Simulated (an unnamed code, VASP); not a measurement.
One calculation of ZrO2, two programs

File POSCAR:

```
ZrO2
1.0
    3.6010266379      0.0000000000      0.0000000000
    0.0000000000      3.6010266379      0.0000000000
    0.0000000000      0.0000000000      5.2271836010
Zr O
2 4
Direct
    0.0000000000      0.0000000000      0.0000000000
    0.5000000000      0.5000000000      0.5000000000
    0.0000000000      0.5000000000      0.1969684769
    0.0000000000      0.5000000000      0.6969684769
    0.5000000000      0.0000000000      0.3030315231
    0.5000000000      0.0000000000      0.8030315231
```

The input INCAR.step1:

```
SYSTEM = ZrO2
PREC = Accurate
ENCUT = 520
EDIFF = 1E-5
ISMEAR = 0
SIGMA = 0.01
LREAL = .False.
LASPH = .True.
NELM = 120
ALGO = Normal
ISIF = 2
LWAVE = .True.
NBANDS = 33
GGA = PE
GGA_COMPAT = .False.
KPAR = 4
```

Contents of INCAR.step2:

```
SYSTEM = ZrO2
PREC = Accurate
ENCUT = 520
EDIFF = 1E-6
ISMEAR = 0
SIGMA = 0.01
LREAL = .False.
LASPH = .True.
NELM = 120
ALGO = Normal
ISIF = 2
LWAVE = .False.
LCHARG = .True.
GGA = PE
LHFCALC = .True.
HFSCREEN = 0.2079
PRECFOCK = Normal
LVHAR = .True.
NBANDS = 33
ISTART = 1
GGA_COMPAT = .False.
KPAR = 4
```

KPOINTS

```
Automatic mesh
0
Gamma
  4 4 4
  0 0 0
```

Input for the unnamed code:

```yaml
crystal:
  lattice:
    - [3.6010266379, 0.0, 0.0]
    - [0.0, 3.6010266379, 0.0]
    - [0.0, 0.0, 5.227183601]
  atoms:
    - { symbol: Zr, position: [0.0, 0.0, 0.0] }
    - { symbol: Zr, position: [0.5, 0.5, 0.5] }
    - { symbol: O, position: [0.0, 0.5, 0.1969684769] }
    - { symbol: O, position: [0.0, 0.5, 0.6969684769] }
    - { symbol: O, position: [0.5, 0.0, 0.3030315231] }
    - { symbol: O, position: [0.5, 0.0, 0.8030315231] }
kpoints:
  mp_grid: { grid: [4, 4, 4] }
  band_path:
    path:
      - [0.0, 0.0, 0.0]
      - [0.0, 0.5, 0.0]
      - [0.5, 0.5, 0.0]
      - [0.0, 0.0, 0.5]
      - [0.0, 0.5, 0.5]
      - [0.5, 0.5, 0.5]
      - [0.223958, 0.223958, 0.0]
    npoints: 1
hamiltonian:
  xc: hse06
scf:
  occupations: { method: fixed }
  n_extra_bands: 5
output:
  forces: true
  stress: true
  eigenvalues: true
```

Alike in both runs: task single point; functional HSE06; k mesh 4 × 4 × 4; no spin polarisation.

|  | VASP | unnamed code |
| --- | --- | --- |
| version | VASP 6.6.1 | unnamed code |
| potentials or method | VASP PAW PBE potentials, release 64 (Zr_sv, O) | plane waves, PAW |
| plane-wave cutoff (eV) | 520 | 420 |
| occupations | gaussian, width 0.01 eV | fixed |
| valence electrons in the cell | 48 | 48 |

The unnamed code gave:

* gap on the k mesh at the Fermi level (eV): 5.71
* pressure (GPa): -2.6
* traceless stress, the component that is largest in VASP (GPa): 0.08
* rms of the force components (eV/Å): 0.019

Which values does VASP return?

gap on the k mesh at the Fermi level (eV): 5.70; pressure (GPa): -2.1; traceless stress, the component that is largest in VASP (GPa): -0.03; rms of the force components (eV/Å): 0.007.

Atom by atom the forces differ by 0.012 eV/Å (rms over components). The unnamed code's warnings: stress exchange threshold loose, stress scf threshold loose.

The k mesh is coarse, so the values compare programs but aren't converged.

Run times:

- unnamed code: 41 s of wall time on 4 threads of an Arm Neoverse V1, started by `dft run input.yaml --threads 4 --pin off --max-ram 7372MiB --backend cpu --events-out ev --progress --plain --runs-dir out`.

Each run was timed once on a shared host, so it is rough. A time includes anything else that the run computed. The unnamed code was a development build. These times show the scale of the cost.
